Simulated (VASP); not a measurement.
Here is a VASP 6.6.1 calculation.

Contents of POSCAR:

```
Mg3Sb2
1.0
    4.5043239772      0.0000000000      0.0000000000
   -2.2521619886      3.9008589911      0.0000000000
    0.0000000000      0.0000000000      7.1211966151
Sb Mg
2 3
Direct
    0.6666666667      0.3333333333      0.7650000000
    0.3333333333      0.6666666667      0.2350000000
    0.0000000000      0.0000000000      0.0000000000
    0.6666666667      0.3333333333      0.3700000000
    0.3333333333      0.6666666667      0.6300000000
```

INCAR.step1

```
GGA = PE ; ISMEAR = 0
SIGMA = 0.03 ; LWAVE = False
LCHARG = False ; NSW = 80
PREC = Accurate ; LASPH = True
LREAL = False ; ALGO = Normal
EDIFF = 1E-6 ; NELM = 120
GGA_COMPAT = False ; IBRION = 2
ISIF = 3 ; EDIFFG = -0.005
NELMIN = 4 ; ENCUT = 300
EFERMI = MIDGAP ; POTIM = 0.5
```

Contents of INCAR.step3:

```
GGA = PE ; ISMEAR = 0
SIGMA = 0.03 ; LWAVE = False
LCHARG = False ; PREC = Accurate
LASPH = True ; LREAL = False
ALGO = Normal ; EDIFF = 1E-6
NELM = 120 ; GGA_COMPAT = False
ISIF = 2 ; ENCUT = 300
EFERMI = MIDGAP
```

The input KPOINTS:

```
Automatic mesh
0
Gamma
  5 5 3
  0 0 0
```

Potentials or basis: VASP PAW PBE potentials, release 64 (Sb, Mg).

Launch:

```console
$ cat potpaw_PBE.64/Sb/POTCAR potpaw_PBE.64/Mg/POTCAR > POTCAR
$ cp INCAR.step1 INCAR
$ cp POSCAR.step1 POSCAR
$ mpirun -np 1 vasp_std > vasp.out
$ cp CONTCAR POSCAR
$ mpirun -np 1 vasp_std > vasp.out
$ cp CONTCAR POSCAR
$ cp INCAR.step3 INCAR
$ mpirun -np 1 vasp_std > vasp.out
```

Question: Predict the space group after relaxing (to 0.1 Å).

Answer: P-3m1 (No. 164).

Question: Predict the relaxed volume.

Answer: 26.62 Å³/atom.

Final structure:
```
CELL_PARAMETERS angstrom
4.60101 0.00000 0.00000
-2.30050 3.98459 0.00000
0.00000 0.00000 7.26010
ATOMIC_POSITIONS crystal
Sb 0.66667 0.33333 0.77455
Sb 0.33333 0.66667 0.22545
Mg 0.00000 0.00000 0.00000
Mg 0.66667 0.33333 0.36758
Mg 0.33333 0.66667 0.63242
```

Caveat: spin-orbit coupling is left out, which moves the levels of the heavy elements. Zero-point motion and thermal expansion aren't in these numbers.

Run time: the PBE cell relaxation behind this (5 atoms in its input) took 95 s of wall time on one MPI rank of Intel Xeon Platinum 8375C (Ice Lake). The host was shared with other jobs, which can slow a run.
